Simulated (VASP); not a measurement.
# Ge: relaxation of cell and atoms with LDA

The system is Ge.

```
CELL_PARAMETERS angstrom
3.99000 0.00000 0.00000
-1.99500 3.45544 0.00000
0.00000 0.00000 6.58000
ATOMIC_POSITIONS crystal
Ge 0.33333 0.66667 0.06250
Ge 0.66667 0.33333 0.56250
Ge 0.66667 0.33333 0.93750
Ge 0.33333 0.66667 0.43750
```

This isn't the form of Ge at room conditions, which is diamond.

```
Program                : VASP 6.6.1
Task                   : relaxation of cell and atoms
Functional             : LDA
Potentials or basis    : VASP PAW LDA potentials, release 64 (Ge_d)
Cutoff                 : 600 eV
k mesh                 : 10 × 10 × 6
Occupations            : gaussian, width 0.01 eV
Spin                   : no spin polarisation
Dipole correction      : no
Further INCAR settings : ALGO = Normal; EDIFF = 1e-06; IBRION = 2; EDIFFG = -0.002; NSW = 80; ISIF = 3
```

```json
{"Relaxed volume": "22.21 Å³/atom", "Relaxed cell": "a = 3.962 Å, b = 3.962 Å, c = 6.535 Å, α = 90.00°, β = 90.00°, γ = 120.00°", "Space group after relaxing (to 0.1 Å)": "P6_3/mmc (No. 194)", "Energy gained by relaxing": "2.2 meV/atom", "Ionic steps": "27", "Pressure after relaxing": "0.0 GPa", "Band gap on the k mesh": "zero (bands 28 and 29 overlap by 0.12 eV)"}
```

Step by step:
| step | energy change (eV) | largest force (eV/Å) | pressure (GPa) | volume (Å³) |
| --- | --- | --- | --- | --- |
| 1 | 0.0000 | 0.0442 | -1.31 | 90.72 |
| 2 | -0.0079 | 0.0106 | 0.31 | 88.31 |
| 3 | -0.0086 | 0.0019 | 0.04 | 88.76 |
| 4 | -0.0086 | 0.0037 | -0.03 | 88.83 |
| 5 | -0.0086 | 0.0108 | -0.05 | 88.81 |
| 6 | -0.0086 | 0.0102 | 0.03 | 88.81 |
| 7 | -0.0086 | 0.0121 | 0.03 | 88.81 |
| 8 | -0.0086 | 0.0095 | -0.08 | 88.86 |
| 9 | -0.0086 | 0.0037 | 0.02 | 88.83 |
| 10 | -0.0086 | 0.0002 | -0.04 | 88.83 |
| 11 | -0.0086 | 0.0034 | 0.00 | 88.83 |
| 12 | -0.0087 | 0.0021 | -0.05 | 88.84 |
| 13 | -0.0087 | 0.0008 | 0.10 | 88.84 |
| 14 | -0.0087 | 0.0021 | -0.08 | 88.84 |
| 15 | -0.0087 | 0.0000 | -0.03 | 88.84 |
| 16 | -0.0087 | 0.0000 | -0.01 | 88.84 |
| 17 | -0.0087 | 0.0024 | -0.03 | 88.84 |
| 18 | -0.0087 | 0.0013 | 0.09 | 88.83 |
| 19 | -0.0087 | 0.0003 | -0.04 | 88.84 |
| 20 | -0.0087 | 0.0019 | -0.04 | 88.83 |
| 21 | -0.0087 | 0.0013 | 0.00 | 88.83 |
| 22 | -0.0087 | 0.0014 | 0.01 | 88.83 |
| 23 | -0.0087 | 0.0013 | 0.01 | 88.83 |
| 24 | -0.0087 | 0.0007 | -0.07 | 88.83 |
| 25 | -0.0087 | 0.0005 | -0.03 | 88.83 |
| 26 | -0.0087 | 0.0019 | 0.03 | 88.83 |
| 27 | -0.0087 | 0.0001 | 0.00 | 88.83 |

Final structure:
```
CELL_PARAMETERS angstrom
3.96184 0.00000 0.00000
-1.98092 3.43105 0.00000
0.00000 0.00000 6.53494
ATOMIC_POSITIONS crystal
Ge 0.33333 0.66667 0.06285
Ge 0.66667 0.33333 0.56285
Ge 0.66667 0.33333 0.93715
Ge 0.33333 0.66667 0.43715
```

Levels at points of the mesh, in eV from the Fermi level:
```tsv
k point	band 24	band 25	band 26	band 27	band 28	band 29	band 30	band 31	band 32	band 33
(0.00, 0.00, 0.00)	-1.49	-1.49	-0.13	-0.09	0.12	0.16	0.16	2.27	2.27	2.78
(0.50, 0.00, 0.00)	-6.82	-4.70	-3.13	-2.89	-1.45	0.46	1.68	3.53	3.73	4.39
(0.00, 0.00, 0.50)	-4.85	-0.85	-0.85	-0.85	-0.85	0.70	0.70	3.40	3.40	3.40
(0.50, 0.00, 0.50)	-7.98	-2.59	-2.59	-2.45	-2.45	0.49	0.49	2.08	2.08	6.20
```

Run time: 12 min on 1 thread of AMD EPYC 9R45 96-Core Processor (Zen 5), with other jobs on the host, peak memory 0.25 GiB.

Caveat: semilocal functionals underestimate gaps, and a narrow one can read as zero.
